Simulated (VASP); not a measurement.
Here is a VASP 6.6.1 calculation.

The input INCAR:

```
  PREC = Accurate
  ENCUT = 520
  EDIFF = 1E-6
  ISMEAR = 0
  SIGMA = 0.1
  LREAL = F
  LASPH = T
  NELM = 80
  ALGO = Normal
  ISIF = 2
  LWAVE = F
  LCHARG = T
  GGA = PE
  LELF = T
  LVHAR = T
  NBANDS = 15
```

File KPOINTS:

```
Automatic mesh
0
Gamma
  6 6 6
```

Contents of POSCAR:

```
Fe
1.0
    0.0000000000      2.4365235877      2.4365235877
    2.4365235877      0.0000000000      2.4365235877
    2.4365235877      2.4365235877      0.0000000000
Fe
2
Direct
    0.5000000000      0.5000000000      0.5000000000
    0.7500000000      0.7500000000      0.7500000000
```

Potentials or basis: VASP PAW PBE potentials, release 64 (Fe).

The run is started by

```console
$ cat potpaw_PBE.64/Fe/POTCAR > POTCAR
$ mpirun -np 1 vasp_std > vasp.out
```

Problem. Estimate the pressure.

Solution. -1.4 GPa.

Problem. Predict the band gap on the k mesh.

Solution. Zero (band 8 reaches 3.87 eV, above the bottom of band 9 at 3.20 eV).

Caveat: the k points lie up to 0.37 Å⁻¹ apart; the run has no spin polarisation. Spin polarisation is off, so any magnetic state and its effect on volume and gap are missing.

Cost: the PBE single point behind this (2 atoms in its input) took 6.5 s of wall time on one MPI rank of Intel Xeon 6975P-C (Granite Rapids). The host was shared with other jobs, which can slow a run.
